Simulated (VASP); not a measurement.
# Ti3Sn5O16 (P1) in VASP: single point with PBEsol

Aim: the single point of Ti3Sn5O16 with PBEsol.

All numbers are computed with VASP 6.6.1; they aren't measurements. Logs are shortened: lines on timing, memory, paths and dates and some standing lists are left out, and cuts for length are marked.

### 1 The cell of the first run

The typed cell holds 72 atoms: a = 9.436 Å, b = 9.429 Å, c = 9.322 Å, α = 90.00°, β = 90.00°, γ = 90.00°.

### 2 Single point, PBEsol

Contents of INCAR:

```
ALGO = Normal ; EDIFF = 1E-6
ENCUT = 520 ; GGA = PS
ISIF = 2 ; ISMEAR = -1
LASPH = T ; LCHARG = F
LREAL = Auto ; LWAVE = F
NBANDS = 345 ; NELM = 100
PREC = Accurate ; SIGMA = 0.05
```

Contents of KPOINTS:

```
Automatic mesh
0
Gamma
  1 1 1
  0.5 0.5 0.5
```

Contents of POSCAR:

```
Ti3Sn5O16
1.0
    9.4364426274      0.0000000000      0.0000000000
    0.0000000000      9.4291165347      0.0000000000
    0.0000000000      0.0000000000      9.3224756592
Sn Ti O
15 9 48
Direct
    0.9961470000      0.9999270000      0.0039570000
    0.9978280000      0.9973340000      0.6614030000
    0.9971340000      0.4994630000      0.3325770000
    0.5059760000      0.9996330000      0.0045780000
    0.5023040000      0.9988910000      0.6623220000
    0.5042230000      0.5000930000      0.0014770000
    0.5051380000      0.5007640000      0.3332220000
    0.5027530000      0.5024590000      0.6641650000
    0.2464350000      0.2506280000      0.1679500000
    0.2477610000      0.2496020000      0.4981860000
    0.2490270000      0.2516720000      0.8330040000
    0.2463320000      0.7491340000      0.1685780000
    0.2473220000      0.7488010000      0.8312710000
    0.7538560000      0.2524400000      0.8335400000
    0.7537830000      0.7511250000      0.4983410000
    0.9972970000      0.9991070000      0.3347070000
    0.9915630000      0.5031320000      0.9948310000
    0.9886480000      0.4908260000      0.6710380000
    0.4881990000      0.9854010000      0.3318050000
    0.2419940000      0.7427380000      0.5057340000
    0.7530160000      0.2484100000      0.1731290000
    0.7431030000      0.2405680000      0.4869640000
    0.7548390000      0.7523550000      0.1648340000
    0.7476660000      0.7495170000      0.8386200000
    0.1524630000      0.1502690000      0.9999350000
    0.1424670000      0.1517910000      0.3335130000
    0.1538920000      0.1478480000      0.6657320000
    0.1442820000      0.6509060000      0.9993460000
    0.1547540000      0.6519760000      0.3424560000
    0.1495510000      0.6526200000      0.6562440000
    0.6605580000      0.1533240000      0.0093110000
    0.6562690000      0.1571680000      0.3315920000
    0.6588570000      0.1544280000      0.6563150000
    0.6581950000      0.6586290000      0.9992220000
    0.6627750000      0.6514750000      0.3231630000
    0.6554980000      0.6580270000      0.6756630000
    0.3505130000      0.3449620000      0.0009060000
    0.3444530000      0.3524190000      0.3331570000
    0.3500710000      0.3461940000      0.6651030000
    0.3483570000      0.8474160000      0.0009960000
    0.3498830000      0.8460230000      0.3398850000
    0.3442410000      0.8467340000      0.6565590000
    0.8498840000      0.3518870000      0.0086980000
    0.8426750000      0.3441010000      0.3327350000
    0.8507280000      0.3497860000      0.6602450000
    0.8416260000      0.8452630000      0.0000750000
    0.8524960000      0.8478960000      0.3223290000
    0.8447210000      0.8459060000      0.6747960000
    0.0937980000      0.4082400000      0.1575710000
    0.0919410000      0.4042460000      0.5094220000
    0.0904940000      0.4081040000      0.8322560000
    0.0958810000      0.9064120000      0.1759260000
    0.0966460000      0.8994060000      0.4877710000
    0.0953300000      0.9019280000      0.8335230000
    0.6035920000      0.3968960000      0.1666270000
    0.6049020000      0.3994560000      0.4995340000
    0.6000870000      0.4026470000      0.8326710000
    0.6013020000      0.8980940000      0.1772100000
    0.6002370000      0.9041950000      0.4890380000
    0.6038250000      0.8986320000      0.8333760000
    0.4035510000      0.0930030000      0.1781030000
    0.4064450000      0.0956250000      0.4875930000
    0.4075770000      0.0977300000      0.8334110000
    0.4034660000      0.5984220000      0.1668330000
    0.4027060000      0.6040040000      0.4984330000
    0.4006700000      0.5956360000      0.8334970000
    0.9004120000      0.1005720000      0.1755760000
    0.8977430000      0.0964640000      0.4895790000
    0.9047630000      0.1000300000      0.8325760000
    0.9023250000      0.6029960000      0.1578460000
    0.9034300000      0.5958380000      0.5071340000
    0.9011250000      0.5949540000      0.8332820000
```

Potentials or basis: VASP PAW PBE potentials, release 64 (Sn_d, Ti_sv, O).

On the command line:

```
cat potpaw_PBE.64/Sn_d/POTCAR potpaw_PBE.64/Ti_sv/POTCAR potpaw_PBE.64/O/POTCAR > POTCAR
mpirun -np 1 vasp_std > vasp.out
```

OUTCAR:

```text
EDIFF = 1E-6
   ENCUT = 520
   GGA = PS
   ISIF = 2
   ISMEAR = -1
   LASPH = T
   LREAL = Auto
   NELM = 100
   PREC = Accurate

 ion  position               nearest neighbor table
   1  0.996  1.000  0.004-  25 2.05  69 2.05  52 2.06  46 2.06  54 2.06  67 2.07  16 3.08   2 3.19
                            14 3.66   9 3.67  12 3.68  13 3.72  11 3.72
   2  0.998  0.997  0.661-  48 2.04  27 2.05  54 2.06  69 2.06  68 2.08  53 2.08  16 3.05   1 3.19
                            15 3.61  10 3.68  13 3.68  14 3.70  11 3.73
   3  0.997  0.499  0.333-  49 2.06  71 2.06  44 2.07  29 2.07  50 2.08  70 2.10  17 3.15  18 3.16
                            15 3.65   9 3.66  12 3.66  10 3.68
   4  0.506  1.000  0.005-  31 2.06  63 2.06  40 2.07  60 2.08  58 2.08  61 2.08  19 3.06   5 3.19
                            14 3.70   9 3.73  12 3.73  11 3.75
   5  0.502  0.999  0.662-  63 2.05  59 2.06  42 2.07  62 2.07  33 2.08  60 2.09  19 3.09   4 3.19
                            15 3.66  10 3.70  13 3.72  14 3.73  11 3.73
   6  0.504  0.500  0.001-  57 2.03  64 2.03  55 2.05  66 2.05  37 2.06  34 2.08   7 3.09   8 3.14
                            14 3.67  11 3.71   9 3.72  12 3.72  13 3.73
   7  0.505  0.501  0.333-  64 2.04  56 2.05  55 2.06  35 2.06  65 2.06  38 2.06   8 3.09   6 3.09
                            15 3.67  12 3.72  10 3.72   9 3.73
   8  0.503  0.502  0.664-  66 2.05  65 2.05  57 2.05  56 2.06  36 2.06  39 2.06   7 3.09   6 3.14
                            15 3.67  13 3.69  14 3.70  11 3.72  10 3.72
   9  0.246  0.251  0.168-  25 2.03  38 2.04  37 2.04  26 2.05  49 2.07  61 2.10  10 3.08  11 3.12
                             3 3.66   1 3.67   6 3.72   7 3.73   4 3.73
  10  0.248  0.250  0.498-  38 2.03  27 2.04  39 2.05  26 2.05  50 2.07  62 2.09   9 3.08  11 3.12
                             3 3.68   2 3.68   5 3.70   8 3.72   7 3.72
  11  0.249  0.252  0.833-  37 2.03  39 2.04  25 2.04  27 2.05  63 2.08  51 2.10  10 3.12   9 3.12
                             6 3.71   8 3.72   1 3.72   5 3.73   2 3.73   4 3.75
  12  0.246  0.749  0.169-  29 2.05  64 2.05  52 2.05  40 2.06  28 2.07  41 2.08  20 3.14  13 3.14
                             3 3.66   1 3.68   7 3.72   6 3.72   4 3.73
  13  0.247  0.749  0.831-  54 2.04  66 2.04  28 2.06  40 2.07  30 2.08  42 2.08  20 3.04  12 3.14
                             2 3.68   8 3.69   1 3.72   5 3.72   6 3.73
  14  0.754  0.252  0.834-  69 2.02  57 2.03  45 2.07  31 2.08  43 2.09  33 2.09  21 3.17  22 3.23
                             1 3.66   6 3.67   2 3.70   8 3.70   4 3.70   5 3.73
  15  0.754  0.751  0.498-  71 2.04  59 2.05  48 2.06  35 2.07  36 2.09  47 2.10  23 3.11  24 3.17
                             2 3.61   3 3.65   5 3.66   7 3.67   8 3.67
  16  0.997  0.999  0.335-  53 1.95  68 1.95  52 1.95  47 1.98  26 1.99  67 1.99   2 3.05   1 3.08

  17  0.992  0.503  0.995-  72 1.94  43 1.96  70 1.98  51 1.99  28 2.01  49 2.01   3 3.15
  18  0.989  0.491  0.671-  45 1.86  51 1.95  50 1.97  72 1.98  71 1.99  30 2.16   3 3.16
  19  0.488  0.985  0.332-  41 1.85  61 1.93  62 1.95  59 1.96  58 1.97  32 2.27   4 3.06   5 3.09
[... 53 lines left out ...]
  71  0.903  0.596  0.507-  18 1.99  15 2.04   3 2.06
  72  0.901  0.595  0.833-  17 1.94  18 1.98  24 2.06

  LATTYP: Found a simple orthorhombic cell.
 ALAT       =     9.3224756592
 B/A-ratio  =     1.0114391155
 C/A-ratio  =     1.0122249682

[... 266 lines left out ...]
   IMIX   =      4    mixing-type and parameters
     AMIX     =   0.40;   BMIX     =  1.00
     AMIX_MAG =   1.60;   BMIX_MAG =  1.00
  volume/ion in A,a.u.               =      11.52        77.75
  Fermi-wavevector in a.u.,A,eV,Ry     =   1.474446  2.786299 29.578941  2.173991
  Thomas-Fermi vector in A             =   2.589216
   LORBIT       =      0    0 simple, 1 ext, 2 COOP (PROOUT), +10 PAW based schemes
   GGA     = PS    functional components
   LHFCALC =     F    Hartree Fock is set to
   AEXX    =    0.0000 exact exchange contribution
   IVDW    =     0    specifies the selected vdW correction
   LEPSILON=     F    determine dielectric tensor
   LRPA    =     F    only Hartree local field effects (RPA)
 non-spin polarized calculation
  energy-cutoff  :      520.00
  volume of cell :      829.49
 maximum number of plane-waves:     22304
   NGX = 35   NGY = 35   NGZ = 35

 number of electron     605.9999987 magnetization

 Free energy of the ion-electron system (eV)
  ---------------------------------------------------
  ext. energy  EPLUGINS =         0.00000000
  ---------------------------------------------------
  free energy    TOTEN  =      -548.43615430 eV

  energy without entropy =     -548.43615430  energy(sigma->0) =     -548.43615430

 E-fermi :   6.4525     XC(G=0): -11.5149

 val. band max:        5.1192839215   @ k =   0.5000   0.5000   0.5000
 cond. band min:       7.7902278563   @ k =   0.5000   0.5000   0.5000
 fundamental gap:      2.6709439348
 Fermi energy:         6.4525410902

 k-point     1 :       0.5000    0.5000    0.5000
  band No.  band energies     occupation
      1     -51.2818      2.00000
      2     -51.2076      2.00000
      3     -51.1531      2.00000
      4     -51.1390      2.00000
      5     -51.1312      2.00000
      6     -51.1057      2.00000
[... 307 lines left out ...]
    314       8.2293      0.00000
    315       8.3014      0.00000
 [bands above 315 left out]

------------------------ aborting loop because EDIFF is reached ----------------------------------------

  FORCE on cell =-STRESS in cart. coord.  units (eV):
  Direction    XX          YY          ZZ          XY          YZ          ZX
  --------------------------------------------------------------------------------------
  -------------------------------------------------------------------------------------
  Total        2.6435774      2.6841329      4.3650413      3.5224451     -0.0107171      0.0720444
  in kB        5.1061322      5.1844661      8.4311803      6.8036858     -0.0207003      0.1391555
  external PRESSURE =       6.2405929 kB  Pullay stress =       0.0000000 kB

 VOLUME and BASIS-vectors are now :
 -----------------------------------------------------------------------------
  energy-cutoff  :      520.00
  volume of cell :      829.49
      direct lattice vectors                 reciprocal lattice vectors
     9.436442627  0.000000000  0.000000000     0.105972138  0.000000000  0.000000000
     0.000000000  9.429116535  0.000000000     0.000000000  0.106054475  0.000000000
     0.000000000  0.000000000  9.322475659     0.000000000  0.000000000  0.107267644

 POSITION                                       TOTAL-FORCE (eV/Angst)
 -----------------------------------------------------------------------------------
      9.40008      9.42843      0.03689         0.000316      0.006105      0.000629
      9.41595      9.40398      6.16591         0.003631      0.008834     -0.005026
      9.40940      4.70949      3.10044        -0.000812      0.011785      0.006378
      4.77461      9.42566      0.04268        -0.004883     -0.004718      0.004709
      4.73996      9.41866      6.17448         0.000329     -0.012144      0.000006
      4.75807      4.71544      0.01377         0.002165      0.001259      0.002443
[... 64 lines left out ...]
      8.52517      5.61823      4.72774        -0.002026      0.003161      0.006135
      8.50341      5.60989      7.76825        -0.018754      0.021863     -0.008375
 -----------------------------------------------------------------------------------
    total drift:                                0.033106     -0.075049      0.029207

  FREE ENERGIE OF THE ION-ELECTRON SYSTEM (eV)
  ---------------------------------------------------
  free  energy   TOTEN  =      -548.4361542967 eV

  energy  without entropy=     -548.4361542967  energy(sigma->0) =     -548.43615430
```

Wall time 17 min (1 thread of Intel Xeon 8481C, shared host); peak memory 0.8 GiB.

What came out:

```
Free energy            : -548.4362 eV
Pressure               : 0.6 GPa
Largest force          : 0.088 eV/Å
Band gap on the k mesh : 2.67 eV
```

Forces in eV/Å, atoms in the order of the input:
```
Sn   0.000  0.006  0.001
Sn   0.004  0.009 -0.005
Sn  -0.001  0.012  0.006
Sn  -0.005 -0.005  0.005
Sn   0.000 -0.012  0.000
Sn   0.002  0.001  0.002
Sn  -0.007 -0.004  0.007
Sn  -0.003 -0.006  0.003
Sn   0.005  0.004 -0.003
Sn   0.006 -0.001  0.001
Sn  -0.006 -0.010 -0.001
Sn  -0.003 -0.006  0.011
Sn   0.001 -0.002 -0.004
Sn   0.001  0.006  0.007
Sn  -0.013  0.010 -0.001
Ti   0.010  0.009 -0.013
Ti   0.021 -0.003  0.020
Ti   0.024  0.037 -0.012
Ti   0.051  0.037  0.008
Ti   0.028  0.021 -0.026
Ti   0.000  0.007 -0.030
Ti   0.023  0.014  0.051
Ti   0.001 -0.009  0.003
Ti   0.024  0.001 -0.028
O   -0.016 -0.014 -0.002
O   -0.023 -0.024 -0.001
O   -0.014 -0.014  0.002
O   -0.022 -0.023  0.003
O   -0.014 -0.013  0.000
O   -0.041 -0.040  0.015
O   -0.002 -0.007  0.005
O   -0.060 -0.056 -0.031
O   -0.012 -0.008  0.003
O   -0.019 -0.016  0.014
O   -0.004 -0.011 -0.011
O   -0.006 -0.006  0.001
O    0.016  0.015  0.004
O    0.018  0.017  0.001
O    0.016  0.018 -0.005
O    0.021  0.020  0.002
O   -0.020 -0.018  0.013
O    0.008  0.009 -0.004
O    0.000 -0.002  0.015
O    0.015  0.015  0.004
O   -0.023 -0.023 -0.026
O    0.012  0.010 -0.003
O    0.007  0.015 -0.004
O   -0.001  0.005  0.012
O    0.000 -0.003 -0.014
O    0.007 -0.006  0.005
O    0.017 -0.012  0.007
O    0.006 -0.008  0.006
O    0.019 -0.014 -0.006
O    0.007 -0.007  0.002
O    0.027 -0.028  0.002
O    0.022 -0.020  0.002
O    0.012 -0.010 -0.004
O    0.015 -0.013  0.007
O    0.007 -0.003 -0.008
O    0.010 -0.010 -0.005
O   -0.012  0.016  0.001
O   -0.012  0.013 -0.003
O   -0.011  0.012  0.000
O   -0.013  0.015  0.000
O   -0.018  0.027 -0.007
O   -0.012  0.011  0.001
O   -0.010  0.012  0.008
O   -0.020  0.013  0.000
O   -0.007  0.013  0.000
O   -0.010  0.013  0.000
O   -0.002  0.003  0.006
O   -0.019  0.022 -0.008
```

Levels at points of the mesh, in eV from the valence-band top:
```csv
k point,band 301,band 302,band 303,band 304,band 305,band 306
"(0.50, 0.50, 0.50)",-0.07,-0.05,0.00,2.67,2.67,2.71
```

Caveat: the k points lie up to 0.67 Å⁻¹ apart; the PAW data sets were made with another functional, which shifts forces and pressure a little; spin-orbit coupling is left out, which moves the levels of the heavy elements; a shifted mesh leaves out Γ, where band edges can lie. A k mesh can miss the band edges.
